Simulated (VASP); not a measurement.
# Sn4C (P4/mmm) in VASP: single point with PBE

Aim: the single point of Sn4C with PBE.

Program: VASP 6.6.1. These are calculated values, not measurements. Logs are shortened: lines on timing, memory, paths and dates and some standing lists are left out, and cuts for length are marked.

### Step 1. The cell of the first run

It takes space group P4/mmm (No. 123, tetragonal). Conventional cell: a = 7.532 Å, b = 7.532 Å, c = 3.351 Å, α = 90.00°, β = 90.00°, γ = 90.00°. Sn (site symmetry m2m) has 2 C at 2.62 Å and 5 Sn at 2.85 to 3.50 Å within 3.6 Å. C (site symmetry 4/mmm) has 8 Sn at 2.62 Å and 2 C at 3.35 Å within 3.5 Å.

The cell was generated, and may not be a known phase.

### Step 2. Single point, PBE

Contents of INCAR:

```
PREC = Accurate ; ENCUT = 600
EDIFF = 1E-6 ; ISMEAR = 0
SIGMA = 0.2 ; LREAL = F
LASPH = T ; NELM = 120
ALGO = Normal ; ISIF = 2
LWAVE = F ; LCHARG = T
GGA = PE ; LELF = T
LVHAR = T ; NBANDS = 38
GGA_COMPAT = F
```

Contents of KPOINTS:

```
regular mesh
0
Gamma
  3 3 3
```

Contents of POSCAR:

```
Sn4C
1.0
    7.5315964198      0.0000000000      0.0000000000
    0.0000000000      7.5315964198      0.0000000000
    0.0000000000      0.0000000000      3.3514426873
Sn C
4 1
Direct
    0.5000000000      0.7676052905      0.0000000000
    0.5000000000      0.2323947095      0.0000000000
    0.2323947095      0.5000000000      0.0000000000
    0.7676052905      0.5000000000      0.0000000000
    0.5000000000      0.5000000000      0.5000000000
```

Potentials or basis: VASP PAW PBE potentials, release 64 (Sn_d, C).

Command:

```bash
cat potpaw_PBE.64/Sn_d/POTCAR potpaw_PBE.64/C/POTCAR > POTCAR
mpirun -np 1 vasp_std > vasp.out
```

OUTCAR:

```text
PREC = Accurate
   ENCUT = 600
   EDIFF = 1E-6
   ISMEAR = 0
   LREAL = F
   LASPH = T
   NELM = 120
   ISIF = 2
   GGA = PE

 ion  position               nearest neighbor table
   1  0.500  0.768  0.000-   5 2.62   5 2.62   3 2.85   4 2.85   2 3.50
   2  0.500  0.232  0.000-   5 2.62   5 2.62   3 2.85   4 2.85   1 3.50
   3  0.232  0.500  0.000-   5 2.62   5 2.62   1 2.85   2 2.85   4 3.50
   4  0.768  0.500  0.000-   5 2.62   5 2.62   1 2.85   2 2.85   3 3.50
   5  0.500  0.500  0.500-   1 2.62   2 2.62   3 2.62   4 2.62   1 2.62   2 2.62   3 2.62   4 2.62

  LATTYP: Found a simple tetragonal cell.
 ALAT       =     7.5315964198
 C/A-ratio  =     0.4449843699

  Lattice vectors:

 A1 = (   7.5315964198,   0.0000000000,   0.0000000000)
 A2 = (   0.0000000000,   7.5315964198,   0.0000000000)
 A3 = (   0.0000000000,   0.0000000000,   3.3514426873)

Analysis of symmetry for initial positions (statically):
=====================================================================
 Subroutine PRICEL returns:
 Original cell was already a primitive cell.

 Routine SETGRP: Setting up the symmetry group for a
 simple tetragonal supercell.

 Subroutine GETGRP returns: Found 16 space group operations
 (whereof 16 operations were pure point group operations)
 out of a pool of 16 trial point group operations.

The static configuration has the point symmetry D_4h.

Analysis of symmetry for dynamics (positions and initial velocities):
=====================================================================
 Subroutine PRICEL returns:
 Original cell was already a primitive cell.

 Routine SETGRP: Setting up the symmetry group for a
 simple tetragonal supercell.

 Subroutine GETGRP returns: Found 16 space group operations
 (whereof 16 operations were pure point group operations)
 out of a pool of 16 trial point group operations.

The dynamic configuration has the point symmetry D_4h.

 Subroutine INISYM returns: Found 16 space group operations
 (whereof 16 operations are pure point group operations),
 and found     1 'primitive' translations

----------------------------------------------------------------------------------------

                                     Primitive cell

  volume of cell :     190.1104

  direct lattice vectors                    reciprocal lattice vectors
     7.531596420  0.000000000  0.000000000     0.132773976  0.000000000  0.000000000
     0.000000000  7.531596420  0.000000000     0.000000000  0.132773976  0.000000000
     0.000000000  0.000000000  3.351442687     0.000000000  0.000000000  0.298378965

  length of vectors
     7.531596420  7.531596420  3.351442687     0.132773976  0.132773976  0.298378965

  position of ions in fractional coordinates (direct lattice)
     0.500000000  0.767605291  0.000000000
     0.500000000  0.232394709  0.000000000
     0.232394709  0.500000000  0.000000000
     0.767605291  0.500000000  0.000000000
     0.500000000  0.500000000  0.500000000

  ion indices of the primitive-cell ions
   primitive index   ion index
                 1           1
                 2           2
                 3           3
                 4           4
                 5           5

----------------------------------------------------------------------------------------

 KPOINTS: regular mesh

Automatic generation of k-mesh.
 Grid dimensions read from file:
 generate k-points for:    3    3    3

 Generating k-lattice:

  Cartesian coordinates                     Fractional coordinates (reciprocal lattice)
     0.044257992  0.000000000  0.000000000     0.333333333  0.000000000  0.000000000
     0.000000000  0.044257992  0.000000000     0.000000000  0.333333333  0.000000000
     0.000000000  0.000000000  0.099459655     0.000000000  0.000000000  0.333333333

  Length of vectors
     0.044257992  0.044257992  0.099459655

  Shift w.r.t. Gamma in fractional coordinates (k-lattice)
     0.000000000  0.000000000  0.000000000

 Subroutine IBZKPT returns following result:
 ===========================================

 Found      6 irreducible k-points:

 Following reciprocal coordinates:
            Coordinates               Weight
  0.000000  0.000000  0.000000      1.000000
  0.333333  0.000000  0.000000      4.000000
  0.333333  0.333333  0.000000      4.000000
  0.000000  0.000000  0.333333      2.000000
  0.333333  0.000000  0.333333      8.000000
  0.333333  0.333333  0.333333      8.000000
   k-points           NKPTS =      6   k-points in BZ     NKDIM =      6   number of bands    NBANDS=     38
   number of dos      NEDOS =    301   number of ions     NIONS =      5
   total plane-waves  NPLWV = 100800
   dimension x,y,z NGX =    60 NGY =   60 NGZ =   28
   dimension x,y,z NGXF=   120 NGYF=  120 NGZF=   56
   ions per type =               4   1
   NGX,Y,Z   is equivalent  to a cutoff of  13.24, 13.24, 13.89 a.u.
   NGXF,Y,Z  is equivalent  to a cutoff of  26.49, 26.49, 27.78 a.u.
 SYSTEM =  unknown system
   PREC   = accura    normal or accurate (medium, high low for compatibility)
   ISTART =      0    job   : 0-new  1-cont  2-samecut
   ICHARG =      2    charge: 1-file 2-atom 10-const
   ISPIN  =      1    spin polarized calculation?
   LNONCOLLINEAR =      F non collinear calculations
   LSORBIT =      F    spin-orbit coupling
   LASPH  =      T    aspherical Exc in radial PAW
   ENCUT  =  600.0 eV  44.10 Ry    6.64 a.u.  15.04 15.04  6.69*2*pi/ulx,y,z
   NELM   =    120;   NELMIN=  2; NELMDL= -5     # of ELM steps
   EDIFF  = 0.1E-05   stopping-criterion for ELM
   LREAL  =      F    real-space projection
[... 7 lines left out ...]
   TEBEG  =    0.0;   TEEND  =   0.0 temperature during run
   PSTRESS=    0.0 pullay stress
   NELECT =      60.0000    total number of electrons
   NUPDOWN=      -1.0000    fix difference up-down
   EMIN   =  10.00;   EMAX   =-10.00  energy-range for DOS
   EFERMI =   0.00;   METHOD = LEGACY
   ISMEAR =     0;   SIGMA  =   0.20  broadening in eV -4-tet -1-fermi 0-gaus
   EFERMI_NEDOS =   21; number of points for ismear=-14 and -15
   IALGO  =     38    algorithm
   IMIX   =      4    mixing-type and parameters
     AMIX     =   0.40;   BMIX     =  1.00
     AMIX_MAG =   1.60;   BMIX_MAG =  1.00
  volume/ion in A,a.u.               =      38.02       256.59
  Fermi-wavevector in a.u.,A,eV,Ry     =   1.114611  2.106309 16.903300  1.242357
  Thomas-Fermi vector in A             =   2.251208
   LORBIT       =      0    0 simple, 1 ext, 2 COOP (PROOUT), +10 PAW based schemes
   GGA     = PE    functional components
   LHFCALC =     F    Hartree Fock is set to
   AEXX    =    0.0000 exact exchange contribution
   IVDW    =     0    specifies the selected vdW correction
   LEPSILON=     F    determine dielectric tensor
   LRPA    =     F    only Hartree local field effects (RPA)
 non-spin polarized calculation
 Gauss-broadening in eV      SIGMA  =   0.20
  energy-cutoff  :      600.00
  volume of cell :      190.11
 maximum number of plane-waves:      6385
   NGX = 31   NGY = 31   NGZ = 13

 number of electron      60.0000038 magnetization

 Free energy of the ion-electron system (eV)
  ---------------------------------------------------
  ext. energy  EPLUGINS =         0.00000000
  ---------------------------------------------------
  free energy    TOTEN  =       -19.74473603 eV

  energy without entropy =      -19.71828367  energy(sigma->0) =      -19.73150985

 E-fermi :   3.3034     XC(G=0):  -7.4671

 val. band max:        2.9572971613   @ k =   0.0000   0.0000   0.0000
 cond. band min:       3.3420386160   @ k =   0.3333   0.0000   0.0000
 fundamental gap:      0.3847414547
 Fermi energy:         3.3033598595

 k-point     1 :       0.0000    0.0000    0.0000
  band No.  band energies     occupation
      1     -18.2612      2.00000
      2     -18.2483      2.00000
      3     -18.2293      2.00000
      4     -18.2293      2.00000
      5     -18.1607      2.00000
      6     -18.0849      2.00000
[... 30 lines left out ...]
     37       8.5976      0.00000
     38       8.8738      0.00000

 k-point     2 :       0.3333    0.0000    0.0000
  band No.  band energies     occupation
      1     -18.2667      2.00000
      2     -18.2443      2.00000
      3     -18.2342      2.00000
      4     -18.2259      2.00000
      5     -18.1499      2.00000
      6     -18.0840      2.00000
[... 30 lines left out ...]
     37       8.3975      0.00000
     38       8.8758      0.00000

 k-point     3 :       0.3333    0.3333    0.0000
  band No.  band energies     occupation
      1     -18.2721      2.00000
      2     -18.2406      2.00000
      3     -18.2319      2.00000
      4     -18.2300      2.00000
      5     -18.1360      2.00000
      6     -18.0844      2.00000
[... 30 lines left out ...]
     37       8.4072      0.00000
     38       8.4167      0.00000

 k-point     4 :       0.0000    0.0000    0.3333
  band No.  band energies     occupation
      1     -18.2558      2.00000
      2     -18.1699      2.00000
      3     -18.1699      2.00000
      4     -18.1613      2.00000
      5     -18.1537      2.00000
      6     -18.1286      2.00000
[... 30 lines left out ...]
     37       7.5664      0.00000
     38       8.1544      0.00000

 k-point     5 :       0.3333    0.0000    0.3333
  band No.  band energies     occupation
      1     -18.2612      2.00000
      2     -18.1750      2.00000
      3     -18.1644      2.00000
      4     -18.1508      2.00000
      5     -18.1440      2.00000
      6     -18.1275      2.00000
[... 30 lines left out ...]
     37       7.0142      0.00000
     38       8.1271      0.00000

 k-point     6 :       0.3333    0.3333    0.3333
  band No.  band energies     occupation
      1     -18.2664      2.00000
      2     -18.1699      2.00000
      3     -18.1691      2.00000
      4     -18.1460      2.00000
      5     -18.1294      2.00000
      6     -18.1281      2.00000
[... 30 lines left out ...]
     37       7.0377      0.00000
     38       8.0011      0.00000

------------------------ aborting loop because EDIFF is reached ----------------------------------------

  FORCE on cell =-STRESS in cart. coord.  units (eV):
  Direction    XX          YY          ZZ          XY          YZ          ZX
  --------------------------------------------------------------------------------------
  -------------------------------------------------------------------------------------
  Total        0.0687173      0.0687173      0.0495612      0.0000000     -0.0000000      0.0000000
  in kB        0.5791230      0.5791230      0.4176831      0.0000000     -0.0000000      0.0000000
  external PRESSURE =       0.5253097 kB  Pullay stress =       0.0000000 kB

 VOLUME and BASIS-vectors are now :
 -----------------------------------------------------------------------------
  energy-cutoff  :      600.00
  volume of cell :      190.11
      direct lattice vectors                 reciprocal lattice vectors
     7.531596420  0.000000000  0.000000000     0.132773976  0.000000000  0.000000000
     0.000000000  7.531596420  0.000000000     0.000000000  0.132773976  0.000000000
     0.000000000  0.000000000  3.351442687     0.000000000  0.000000000  0.298378965

 POSITION                                       TOTAL-FORCE (eV/Angst)
 -----------------------------------------------------------------------------------
      3.76580      5.78129      0.00000        -0.000000      0.010539     -0.000000
      3.76580      1.75030      0.00000        -0.000000     -0.010539      0.000000
      1.75030      3.76580      0.00000        -0.010539      0.000000      0.000000
      5.78129      3.76580      0.00000         0.010539     -0.000000      0.000000
      3.76580      3.76580      1.67572        -0.000000      0.000000      0.000000
 -----------------------------------------------------------------------------------
    total drift:                                0.000000      0.000000     -0.000000

  FREE ENERGIE OF THE ION-ELECTRON SYSTEM (eV)
  ---------------------------------------------------
  free  energy   TOTEN  =       -19.7447360315 eV

  energy  without entropy=      -19.7182836743  energy(sigma->0) =      -19.73150985
```

Run time: 64 s. Hardware: 1 thread of Intel Xeon 8481C, shared host; peak memory 0.31 GiB.

Results:

```yaml
Free_energy: -19.7447 eV
Pressure: 0.1 GPa
Largest_force: 0.011 eV/Å
Band_gap_on_the_k_mesh: zero (bands 30 and 31 overlap by 1.14 eV)
```

Forces on the atoms (eV/Å):
```
Sn   0.000  0.011  0.000
Sn   0.000 -0.011  0.000
Sn  -0.011  0.000  0.000
Sn   0.011  0.000  0.000
C    0.000  0.000  0.000
```

Caveat: the k points lie up to 0.62 Å⁻¹ apart, too coarse for converged energies and pressures of a metal; spin-orbit coupling is left out, which moves the levels of the heavy elements.

The gap in the log of VASP goes by the Fermi energy; the results here count the filled bands.